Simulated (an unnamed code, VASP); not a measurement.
Si4Ge: VASP beside the unnamed code

```xyz
5
Lattice="5.1908 0.0000 0.0000 -2.5954 4.4954 0.0000 0.0000 0.0000 5.0720" Properties=species:S:1:pos:R:3 pbc="T T T"
Si    2.5954    0.0000    2.5360
Si   -1.2977    2.2477    2.5360
Si    1.2977    2.2477    2.5360
Si    0.0000    0.0000    0.0000
Ge    0.0000    0.0000    2.5360
```

Alike in both runs: functional PBE; k mesh 4 × 4 × 3; occupations gaussian, width 0.2 eV; no spin polarisation.

The unnamed code relaxed the structure, and its values are those at the end. VASP's run is a single point on that final structure, the one shown.

|  | VASP | unnamed code |
| --- | --- | --- |
| version | VASP 6.6.1 | unnamed code |
| potentials or method | VASP PAW PBE potentials, release 64 (Si, Ge_d) | scalar-relativistic, plane waves, PAW |
| plane-wave cutoff (eV) | 500 | 420 |
| valence electrons in the cell | 30 | 30 |

```csv
,VASP,unnamed code,unnamed code less VASP
gap on the k mesh at the Fermi level (eV),none,none,-
pressure (GPa),0.1,0.1,+0.02
```

A gap of «none» marks a metal or a gap that the smearing closes. With one functional, cell and mesh, what is left measures potentials, basis and numerics.

The k mesh is coarse, so the values compare programs but aren't converged.

How long it took:

|  | VASP | unnamed code |
| --- | --- | --- |
| wall time | not given | 4 s |
| run on | 1 core | 1 thread |
| processor | Intel Xeon 8259CL | AMD EPYC 9R45 (Zen 5) |
| launch command | `mpirun -np 1 vasp_std > vasp.out` | `dft run input.yaml --threads 1 --pin off --max-ram 2560MiB --backend cpu --events-out ev --progress --plain --runs-dir out` |

Each time is that of a single run on a host shared with other jobs, which can slow it. The unnamed code's time covers its whole relaxation, of 8 steps. The unnamed code was a development build.
